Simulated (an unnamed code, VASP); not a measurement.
## WS2: VASP beside the unnamed code

Contents of POSCAR:

```
WS2
1.0
    2.9905270245      0.0000000000      0.0000000000
   -1.4952635122      2.7551833765      0.0000000000
    0.0000000000      0.0000000000     23.6881463475
W S
2 4
Direct
    0.3333333333      0.6666666667      0.6379434935
    0.6666666667      0.3333333333      0.3620565065
    0.3333333333      0.6666666667      0.2962425097
    0.6666666667      0.3333333333      0.5721038223
    0.3333333333      0.6666666667      0.4278961777
    0.6666666667      0.3333333333      0.7037574903
```

INCAR.step1

```
SYSTEM = WS2
  ALGO = Normal
  EDIFF = 1E-4
  ENCUT = 520
  GGA = PE
  ISMEAR = 0
  LASPH = .True.
  LCHARG = .False.
  LREAL = .False.
  LWAVE = .True.
  NBANDS = 35
  NELM = 80
  PREC = Accurate
  SIGMA = 0.05
```

The input INCAR.step2:

```
SYSTEM = WS2
  ALGO = Normal
  EDIFF = 1E-6
  ENCUT = 520
  ISIF = 2
  ISMEAR = 0
  ISTART = 1
  LASPH = .True.
  LCHARG = .True.
  LELF = .True.
  LMIXTAU = .True.
  LREAL = .False.
  LVHAR = .True.
  LWAVE = .False.
  METAGGA = R2SCAN
  NBANDS = 35
  NELM = 80
  PREC = Accurate
  SIGMA = 0.05
```

Contents of KPOINTS:

```
k-points
0
Gamma
  12 12 2
  0 0 0
```

Input for the unnamed code:

```yaml
crystal:
  lattice:
    - [2.9905270245, 0.0, 0.0]
    - [-1.4952635122, 2.7551833765, 0.0]
    - [0.0, 0.0, 23.6881463475]
  atoms:
    - { symbol: W, position: [0.3333333333, 0.6666666667, 0.6379434935] }
    - { symbol: W, position: [0.6666666667, 0.3333333333, 0.3620565065] }
    - { symbol: S, position: [0.3333333333, 0.6666666667, 0.2962425097] }
    - { symbol: S, position: [0.6666666667, 0.3333333333, 0.5721038223] }
    - { symbol: S, position: [0.3333333333, 0.6666666667, 0.4278961777] }
    - { symbol: S, position: [0.6666666667, 0.3333333333, 0.7037574903] }
basis:
  ecutwfc: 500
kpoints:
  mp_grid: { grid: [12, 12, 2] }
hamiltonian:
  xc: r2scan
scf:
  occupations: { method: gaussian, width: 0.05 }
output:
  forces: true
  stress: true
  eigenvalues: true
```

Change from the starting cell: strain -0.0600 x Voigt [1, 0, 0, 0, 0, 0], atoms carried along.

Alike in both runs: task single point; functional r2SCAN; k mesh 12 × 12 × 2; occupations gaussian, width 0.05 eV; no spin polarisation.

|  | VASP | unnamed code |
| --- | --- | --- |
| version | VASP 6.6.1 | unnamed code |
| potentials or method | VASP PAW PBE potentials, release 64 (W_sv, S) | scalar-relativistic, plane waves, PAW |
| plane-wave cutoff (eV) | 520 | 500 |
| valence electrons in the cell | 52 | 52 |

VASP gave:

```
gap on the k mesh at the Fermi level (eV) : 1.93
least direct gap on the mesh (eV)         : 2.26
rms of the force components (eV/Å)        : 0.422
```

**Question.** What did the unnamed code give for the same quantities?

**Answer.** gap on the k mesh at the Fermi level (eV): 1.92; least direct gap on the mesh (eV): 2.26; rms of the force components (eV/Å): 0.410.

VASP's potentials were made for PBE, not for r2SCAN. Atom by atom the forces differ by 0.013 eV/Å (rms over components).

Neither program's run includes spin-orbit coupling.

Run times:

|  | VASP | unnamed code |
| --- | --- | --- |
| wall time | not given | 59 s |
| run on | 1 core | 1 thread |
| processor | virtual AMD Turin | Intel Xeon at 2.7 GHz |
| launch command | `mpirun -np 1 vasp_std > vasp.out` | `dft run input.yaml --threads 1 --pin off --max-ram 2560MiB --backend cpu --events-out ev --progress --plain --runs-dir out` |

Each run was timed once on a host shared with other jobs, which can slow it. A time includes anything else that the run computed. The unnamed code was a development build.
